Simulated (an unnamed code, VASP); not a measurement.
## BAs in VASP and in the unnamed code

POSCAR

```
BAs
1.0
   -0.0358780141      2.3918676074      2.3918676074
    2.3918676074     -0.0358780141      2.3918676074
    2.3559895933      2.3559895933      0.0000000000
B As
1 1
Direct
   -0.0012130161     -0.0012130161      0.0012130161
    0.2512130161      0.2512130161      0.2487869839
```

Contents of INCAR.step1:

```
PREC = Accurate
ENCUT = 520
EDIFF = 1E-5
ISMEAR = 0
SIGMA = 0.01
LREAL = False
LASPH = True
NELM = 80
ALGO = Normal
ISIF = 2
LWAVE = True
GGA = PE
NBANDS = 11
```

The input INCAR.step2:

```
PREC = Accurate
ENCUT = 520
EDIFF = 1E-6
ISMEAR = 0
SIGMA = 0.01
LREAL = False
LASPH = True
NELM = 80
ALGO = Normal
ISIF = 2
LWAVE = False
LCHARG = True
GGA = PE
LHFCALC = True
HFSCREEN = 0.2079
PRECFOCK = Normal
LELF = True
LVHAR = True
ISTART = 1
NBANDS = 11
```

File KPOINTS:

```
Automatic mesh
0
Gamma
  6 6 6
```

Input for the unnamed code:

```yaml
crystal:
  lattice:
    - [-0.0358780141, 2.3918676074, 2.3918676074]
    - [2.3918676074, -0.0358780141, 2.3918676074]
    - [2.3559895933, 2.3559895933, 0.0]
  atoms:
    - { symbol: B, position: [-0.0012130161, -0.0012130161, 0.0012130161] }
    - { symbol: As, position: [0.2512130161, 0.2512130161, 0.2487869839] }
kpoints:
  mp_grid: { grid: [6, 6, 6] }
  band_path:
    path:
      - [0.0, 0.0, 0.0]
      - [-0.5, -0.5, 0.0]
      - [-0.375, -0.375, 0.25]
      - [-0.375, 0.0, 0.375]
      - [0.0, 0.0, 0.5]
      - [-0.5, -0.25, 0.25]
      - [0.424479, 0.424479, 0.0]
    npoints: 1
hamiltonian:
  xc: hse06
scf:
  occupations: { method: fixed }
  n_extra_bands: 4
output:
  forces: true
  stress: true
  eigenvalues: true
  write_density: true
  write_potential: true
  elf: true
  volumetric_format: npy
```

Change from the starting cell: shear_xy strain -3.0%.

Alike in both runs: task single point; functional HSE06; k mesh 6 × 6 × 6; no spin polarisation.

|  | VASP | unnamed code |
| --- | --- | --- |
| version | VASP 6.6.1 | unnamed code |
| potentials or method | VASP PAW PBE potentials, release 64 (B, As) | plane waves, PAW |
| plane-wave cutoff (eV) | 520 | 420 |
| occupations | gaussian, width 0.01 eV | fixed |
| valence electrons in the cell | 8 | 18 |

```csv
,VASP,unnamed code,unnamed code less VASP
gap on the k mesh at the Fermi level (eV),1.68,1.67,-0.009
pressure (GPa),-1.1,-1.0,+0.12
"traceless stress, the component that is largest in VASP (GPa)",4.75,4.75,-0.004
rms of the force components (eV/Å),0.005,0.005,-0.0005
```

Atom by atom the forces differ by 0.001 eV/Å (rms over components). VASP's potentials hold 8 valence electrons a cell and the unnamed code's 18, so a difference there can come from the potentials and not from the codes. The unnamed code's warnings: stress exchange threshold loose, stress scf threshold loose.

Run times:

- unnamed code: 23 s of wall time on 2 threads (processor not recorded), started by `dft run input.yaml --threads 2 --pin off --max-ram 2211MiB --backend cpu --events-out ev --progress --plain --runs-dir out`.

Each run was timed once on a shared host, so it is rough. A run may also have computed things that aren't shown. The unnamed code was a development build.
